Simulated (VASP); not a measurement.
# SiO2 (P1) in VASP: single point with LDA

Aim: the single point of SiO2 with LDA.

Everything below comes from runs of VASP 6.6.1. Logs are shortened: lines on timing, memory, paths and dates and some standing lists are left out, and cuts for length are marked.

## (1) The cell of the first run

The typed cell holds 9 atoms: a = 4.865 Å, b = 4.865 Å, c = 5.364 Å, α = 90.00°, β = 90.00°, γ = 120.00°.

## (2) Single point, LDA

INCAR reads:

```
SYSTEM = SiO2
  PREC = Accurate
  ENCUT = 600
  EDIFF = 1E-6
  ISMEAR = 0
  SIGMA = 0.05
  LREAL = .FALSE.
  LASPH = .TRUE.
  NELM = 120
  ALGO = Normal
  ISIF = 2
  LWAVE = .FALSE.
  LCHARG = .FALSE.
  GGA = CA
  NBANDS = 34
  GGA_COMPAT = .FALSE.
```

KPOINTS reads:

```
regular mesh
0
G
  6 6 4
  0 0 0
```

POSCAR reads:

```
SiO2
1.0
    4.8649246827      0.0000000000      0.0000000000
   -2.4324623414      4.2131483627      0.0000000000
    0.0000000000      0.0000000000      5.3638530568
Si O
3 6
Direct
    0.4703183357      0.0086414329      0.3304518529
    0.0005037727      0.4586778192      0.6602417628
    0.5268813066      0.5350189668      0.0093063842
    0.4169782034      0.2914030686      0.2396049333
    0.7483674569      0.1345119707      0.5303905872
    0.8565887307      0.5702142621      0.8944669680
    0.2673882465      0.3842040014      0.7800132955
    0.1552193494      0.7470254063      0.4635104089
    0.5594894895      0.8685367295      0.0920138070
```

Potentials or basis: VASP PAW LDA potentials, release 64 (Si, O).

Started as:

```console
$ cat potpaw_LDA.64/Si/POTCAR potpaw_LDA.64/O/POTCAR > POTCAR
$ mpirun -np 1 vasp_std > vasp.out
```

OUTCAR:

```text
SYSTEM = SiO2
   PREC = Accurate
   ENCUT = 600
   EDIFF = 1E-6
   ISMEAR = 0
   LREAL = .FALSE.
   LASPH = .TRUE.
   NELM = 120
   ISIF = 2
   GGA = CA

 ion  position               nearest neighbor table
   1  0.470  0.009  0.330-   5 1.59   8 1.59   4 1.60   9 1.61   3 2.98   2 2.99   3 3.00   2 3.07

   2  0.001  0.459  0.660-   5 1.59   8 1.61   7 1.64   6 1.66   1 2.99   3 3.04   1 3.07   3 3.13

   3  0.527  0.535  0.009-   4 1.61   9 1.61   6 1.65   7 1.65   1 2.98   1 3.00   2 3.04   2 3.13

   4  0.417  0.291  0.240-   1 1.60   3 1.61
   5  0.748  0.135  0.530-   1 1.59   2 1.59
   6  0.857  0.570  0.894-   3 1.65   2 1.66
   7  0.267  0.384  0.780-   2 1.64   3 1.65
   8  0.155  0.747  0.464-   1 1.59   2 1.61
   9  0.559  0.869  0.092-   1 1.61   3 1.61

  LATTYP: Found a hexagonal cell.
 ALAT       =     4.8649246827
 C/A-ratio  =     1.1025562381

  Lattice vectors:

 A1 = (   4.8649246827,   0.0000000000,   0.0000000000)
 A2 = (  -2.4324623414,   4.2131483627,   0.0000000000)
 A3 = (   0.0000000000,   0.0000000000,   5.3638530568)

Analysis of symmetry for initial positions (statically):
=====================================================================
 Subroutine PRICEL returns:
 Original cell was already a primitive cell.

 Routine SETGRP: Setting up the symmetry group for a
 hexagonal supercell.

 Subroutine GETGRP returns: Found  1 space group operations
 (whereof  1 operations were pure point group operations)
 out of a pool of 24 trial point group operations.

The static configuration has the point symmetry C_1 .

Analysis of symmetry for dynamics (positions and initial velocities):
=====================================================================
 Subroutine PRICEL returns:
 Original cell was already a primitive cell.

 Routine SETGRP: Setting up the symmetry group for a
 hexagonal supercell.

 Subroutine GETGRP returns: Found  1 space group operations
 (whereof  1 operations were pure point group operations)
 out of a pool of 24 trial point group operations.

The dynamic configuration has the point symmetry C_1 .

 Subroutine INISYM returns: Found  1 space group operations
 (whereof  1 operations are pure point group operations),
 and found     1 'primitive' translations

----------------------------------------------------------------------------------------

                                     Primitive cell

  volume of cell :     109.9410

  direct lattice vectors                    reciprocal lattice vectors
     4.864924683  0.000000000  0.000000000     0.205553028  0.118676096  0.000000000
    -2.432462341  4.213148363  0.000000000     0.000000000  0.237352192  0.000000000
     0.000000000  0.000000000  5.363853057     0.000000000  0.000000000  0.186433146

  length of vectors
     4.864924683  4.864924683  5.363853057     0.237352192  0.237352192  0.186433146

  position of ions in fractional coordinates (direct lattice)
     0.470318336  0.008641433  0.330451853
     0.000503773  0.458677819  0.660241763
     0.526881307  0.535018967  0.009306384
     0.416978203  0.291403069  0.239604933
     0.748367457  0.134511971  0.530390587
     0.856588731  0.570214262  0.894466968
     0.267388246  0.384204001  0.780013295
     0.155219349  0.747025406  0.463510409
     0.559489490  0.868536730  0.092013807

  ion indices of the primitive-cell ions
   primitive index   ion index
                 1           1
                 2           2
                 3           3
                 4           4
                 5           5
                 6           6
                 7           7
                 8           8
                 9           9

----------------------------------------------------------------------------------------

 KPOINTS: regular mesh

Automatic generation of k-mesh.
 Grid dimensions read from file:
 generate k-points for:    6    6    4

 Generating k-lattice:

  Cartesian coordinates                     Fractional coordinates (reciprocal lattice)
     0.034258838  0.019779349  0.000000000     0.166666667  0.000000000  0.000000000
     0.000000000  0.039558699  0.000000000     0.000000000  0.166666667  0.000000000
     0.000000000  0.000000000  0.046608286     0.000000000  0.000000000  0.250000000

  Length of vectors
     0.039558699  0.039558699  0.046608286

  Shift w.r.t. Gamma in fractional coordinates (k-lattice)
     0.000000000  0.000000000  0.000000000

 Subroutine IBZKPT returns following result:
 ===========================================

 Found     76 irreducible k-points:

 Following reciprocal coordinates:
            Coordinates               Weight
  0.000000  0.000000  0.000000      1.000000
  0.166667  0.000000  0.000000      2.000000
  0.000000  0.166667  0.000000      2.000000
 -0.166667  0.166667  0.000000      2.000000
  0.333333  0.000000  0.000000      2.000000
  0.000000  0.333333  0.000000      2.000000
[... 16 lines left out ...]
  0.000000  0.166667  0.250000      2.000000
 -0.166667  0.166667  0.250000      2.000000
 [... further k-points ...]
   k-points           NKPTS =     76   k-points in BZ     NKDIM =     76   number of bands    NBANDS=     34
   number of dos      NEDOS =    301   number of ions     NIONS =      9
   total plane-waves  NPLWV =  76800
   dimension x,y,z NGX =    40 NGY =   40 NGZ =   48
   dimension x,y,z NGXF=    80 NGYF=   80 NGZF=   96
   ions per type =               3   6
   NGX,Y,Z   is equivalent  to a cutoff of  13.67, 13.67, 14.88 a.u.
   NGXF,Y,Z  is equivalent  to a cutoff of  27.34, 27.34, 29.75 a.u.
 SYSTEM =  SiO2
   PREC   = accura    normal or accurate (medium, high low for compatibility)
   ISTART =      0    job   : 0-new  1-cont  2-samecut
   ICHARG =      2    charge: 1-file 2-atom 10-const
   ISPIN  =      1    spin polarized calculation?
   LNONCOLLINEAR =      F non collinear calculations
   LSORBIT =      F    spin-orbit coupling
   LASPH  =      T    aspherical Exc in radial PAW
   ENCUT  =  600.0 eV  44.10 Ry    6.64 a.u.   9.72  9.72 10.71*2*pi/ulx,y,z
   NELM   =    120;   NELMIN=  2; NELMDL= -5     # of ELM steps
   EDIFF  = 0.1E-05   stopping-criterion for ELM
   LREAL  =      F    real-space projection
   EDIFFG = 0.1E-04   stopping-criterion for IOM
   NSW    =      0    number of steps for IOM
   IBRION =     -1    ionic relax: 0-MD 1-quasi-New 2-CG
   NFREE  =      0    steps in history (QN), initial steepest desc. (CG)
   ISIF   =      2    stress and relaxation
   ISYM   =      2    0-nonsym 1-usesym 2-fastsym
   POTIM  = 0.5000    time-step for ionic-motion
   TEBEG  =    0.0;   TEEND  =   0.0 temperature during run
   PSTRESS=    0.0 pullay stress
   NELECT =      48.0000    total number of electrons
   NUPDOWN=      -1.0000    fix difference up-down
   EMIN   =  10.00;   EMAX   =-10.00  energy-range for DOS
   EFERMI =   0.00;   METHOD = LEGACY
   ISMEAR =     0;   SIGMA  =   0.05  broadening in eV -4-tet -1-fermi 0-gaus
   EFERMI_NEDOS =   21; number of points for ismear=-14 and -15
   IALGO  =     38    algorithm
   IMIX   =      4    mixing-type and parameters
     AMIX     =   0.40;   BMIX     =  1.00
     AMIX_MAG =   1.60;   BMIX_MAG =  1.00
  volume/ion in A,a.u.               =      12.22        82.44
  Fermi-wavevector in a.u.,A,eV,Ry     =   1.241944  2.346934 20.985963  1.542425
  Thomas-Fermi vector in A             =   2.376320
   LORBIT       =      0    0 simple, 1 ext, 2 COOP (PROOUT), +10 PAW based schemes
   GGA     = CA    functional components
   LHFCALC =     F    Hartree Fock is set to
   AEXX    =    0.0000 exact exchange contribution
   IVDW    =     0    specifies the selected vdW correction
   LEPSILON=     F    determine dielectric tensor
   LRPA    =     F    only Hartree local field effects (RPA)
 non-spin polarized calculation
 Gauss-broadening in eV      SIGMA  =   0.05
  energy-cutoff  :      600.00
  volume of cell :      109.94
 maximum number of plane-waves:      3684
   NGX = 19   NGY = 19   NGZ = 21

 number of electron      48.0000001 magnetization

 Free energy of the ion-electron system (eV)
  ---------------------------------------------------
  ext. energy  EPLUGINS =         0.00000000
  ---------------------------------------------------
  free energy    TOTEN  =       -77.73638310 eV

  energy without entropy =      -77.73638310  energy(sigma->0) =      -77.73638310

 E-fermi :   1.4764     XC(G=0):  -9.9839

 val. band max:        1.2069355240   @ k =   0.0000  -0.3333   0.2500
 cond. band min:       6.8090538689   @ k =   0.0000   0.0000   0.0000
 fundamental gap:      5.6021183450
 Fermi energy:         1.4763997961

 k-point     1 :       0.0000    0.0000    0.0000
  band No.  band energies     occupation
      1     -18.1706      2.00000
      2     -16.6943      2.00000
      3     -16.2331      2.00000
      4     -16.0652      2.00000
      5     -15.9798      2.00000
      6     -15.3323      2.00000
[... 26 lines left out ...]
     33      13.1439      0.00000
     34      13.3591      0.00000

 k-point     2 :       0.1667    0.0000    0.0000
  band No.  band energies     occupation
      1     -18.0938      2.00000
      2     -16.7248      2.00000
      3     -16.3257      2.00000
      4     -16.0729      2.00000
      5     -15.9146      2.00000
      6     -15.3930      2.00000
[... 26 lines left out ...]
     33      13.1151      0.00000
     34      13.2070      0.00000

 k-point     3 :       0.0000    0.1667    0.0000
  band No.  band energies     occupation
      1     -18.0743      2.00000
      2     -16.6824      2.00000
      3     -16.4664      2.00000
      4     -16.0489      2.00000
      5     -15.9139      2.00000
      6     -15.3385      2.00000
[... 26 lines left out ...]
     33      13.0641      0.00000
     34      13.2574      0.00000

 k-point     4 :      -0.1667    0.1667    0.0000
  band No.  band energies     occupation
      1     -18.0910      2.00000
      2     -16.7310      2.00000
      3     -16.3251      2.00000
      4     -16.0075      2.00000
      5     -15.9787      2.00000
      6     -15.3935      2.00000
[... 26 lines left out ...]
     33      13.0370      0.00000
     34      13.2976      0.00000

 k-point     5 :       0.3333    0.0000    0.0000
  band No.  band energies     occupation
      1     -17.8997      2.00000
      2     -16.8628      2.00000
      3     -16.4430      2.00000
      4     -16.0814      2.00000
      5     -15.8077      2.00000
      6     -15.5251      2.00000
[... 621 lines left out ...]
 k-point    22 :       0.1667    0.0000    0.2500
  band No.  band energies     occupation
      1     -17.9871      2.00000
      2     -17.0663      2.00000
      3     -16.1156      2.00000
      4     -16.0679      2.00000
      5     -15.8772      2.00000
      6     -15.4002      2.00000
[... 26 lines left out ...]
     33      13.0716      0.00000
     34      13.3599      0.00000

 k-point    23 :       0.0000    0.1667    0.2500
  band No.  band energies     occupation
      1     -17.9646      2.00000
      2     -17.0673      2.00000
      3     -16.2329      2.00000
      4     -16.0458      2.00000
      5     -15.8683      2.00000
      6     -15.3357      2.00000
[... 26 lines left out ...]
     33      12.8277      0.00000
     34      13.4437      0.00000

 k-point    24 :      -0.1667    0.1667    0.2500
  band No.  band energies     occupation
      1     -17.9902      2.00000
      2     -17.0395      2.00000
      3     -16.2089      2.00000
      4     -15.9974      2.00000
      5     -15.8845      2.00000
      6     -15.3964      2.00000
[... 26 lines left out ...]
     33      12.9267      0.00000
     34      13.4128      0.00000

 [... further k-points ...]

------------------------ aborting loop because EDIFF is reached ----------------------------------------

  FORCE on cell =-STRESS in cart. coord.  units (eV):
  Direction    XX          YY          ZZ          XY          YZ          ZX
  --------------------------------------------------------------------------------------
  -------------------------------------------------------------------------------------
  Total       -2.0766874      0.9240492     -0.9647775      1.5526864     -0.5216035      1.4560047
  in kB      -30.2636963     13.4662269    -14.0597625     22.6273968     -7.6013600     21.2184477
  external PRESSURE =     -10.2857439 kB  Pullay stress =       0.0000000 kB

 VOLUME and BASIS-vectors are now :
 -----------------------------------------------------------------------------
  energy-cutoff  :      600.00
  volume of cell :      109.94
      direct lattice vectors                 reciprocal lattice vectors
     4.864924683  0.000000000  0.000000000     0.205553028  0.118676096  0.000000000
    -2.432462341  4.213148363  0.000000000     0.000000000  0.237352192  0.000000000
     0.000000000  0.000000000  5.363853057     0.000000000  0.000000000  0.186433146

 POSITION                                       TOTAL-FORCE (eV/Angst)
 -----------------------------------------------------------------------------------
      2.26704      0.03641      1.77250        -0.285969     -0.143917     -0.112166
     -1.11327      1.93248      3.54144         0.552738      0.526612      1.829163
      1.26182      2.25411      0.04992         0.490938     -0.418949     -1.965463
      1.31974      1.22772      1.28521        -0.415474      0.468188     -0.065581
      3.31356      0.56672      2.84494         0.296821      0.200637      0.297856
      2.78021      2.40240      4.79779        -0.326194     -0.240449     -0.398307
      0.36626      1.61871      4.18388        -0.338178      0.656301      0.420877
     -1.06198      3.14733      2.48620        -0.427152     -0.720699      0.076680
      0.60919      3.65927      0.49355         0.452470     -0.327723     -0.083059
 -----------------------------------------------------------------------------------
    total drift:                                0.000395     -0.000428     -0.000841

  FREE ENERGIE OF THE ION-ELECTRON SYSTEM (eV)
  ---------------------------------------------------
  free  energy   TOTEN  =       -77.7363830978 eV

  energy  without entropy=      -77.7363830978  energy(sigma->0) =      -77.73638310
```

It took 8.3 min on 1 thread of AMD EPYC 7R13, shared host; peak memory 0.34 GiB.

What came out:

| Property | Result |
| --- | --- |
| Free energy | -77.7364 eV |
| Pressure | -1.0 GPa |
| Largest force | 2.069 eV/Å |
| Band gap on the k mesh | 5.60 eV, indirect (least direct gap 5.75 eV) |

Forces in eV/Å, atoms in the order of the input:
```
Si  -0.286 -0.144 -0.112
Si   0.553  0.527  1.829
Si   0.491 -0.419 -1.965
O   -0.415  0.468 -0.066
O    0.297  0.201  0.298
O   -0.326 -0.240 -0.398
O   -0.338  0.656  0.421
O   -0.427 -0.721  0.077
O    0.452 -0.328 -0.083
```

Stress tensor (GPa, compression positive):
```
-3.03  2.26  2.12
 2.26  1.35 -0.76
 2.12 -0.76 -1.41
```

Levels at points of the mesh, in eV from the valence-band top:
| k point | band 21 | band 22 | band 23 | band 24 | band 25 | band 26 | band 27 | band 28 |
| --- | --- | --- | --- | --- | --- | --- | --- | --- |
| (0.00, 0.00, 0.00) | -1.09 | -0.91 | -0.53 | -0.14 | 5.60 | 8.65 | 9.14 | 9.35 |
| (0.50, 0.00, 0.00) | -1.09 | -0.75 | -0.36 | -0.33 | 7.79 | 8.58 | 9.21 | 9.40 |
| (0.00, 0.50, 0.00) | -1.06 | -0.79 | -0.37 | -0.01 | 7.89 | 8.73 | 9.11 | 9.31 |
| (0.50, 0.50, 0.00) | -1.12 | -0.85 | -0.29 | -0.04 | 7.97 | 8.53 | 9.19 | 9.30 |
| (0.00, 0.00, 0.50) | -1.35 | -0.64 | -0.27 | -0.07 | 7.45 | 7.69 | 8.70 | 9.00 |
| (0.50, 0.00, 0.50) | -1.09 | -0.89 | -0.62 | -0.36 | 8.33 | 8.92 | 9.21 | 9.60 |
| (0.00, 0.50, 0.50) | -1.08 | -0.84 | -0.67 | -0.03 | 8.46 | 9.08 | 9.14 | 9.39 |
| (0.50, 0.50, 0.50) | -0.94 | -0.78 | -0.62 | -0.35 | 8.60 | 8.68 | 9.15 | 9.47 |

Caveat: forces of over 1 eV/Å act on the atoms, so gaps and moduli don't describe the material at rest.
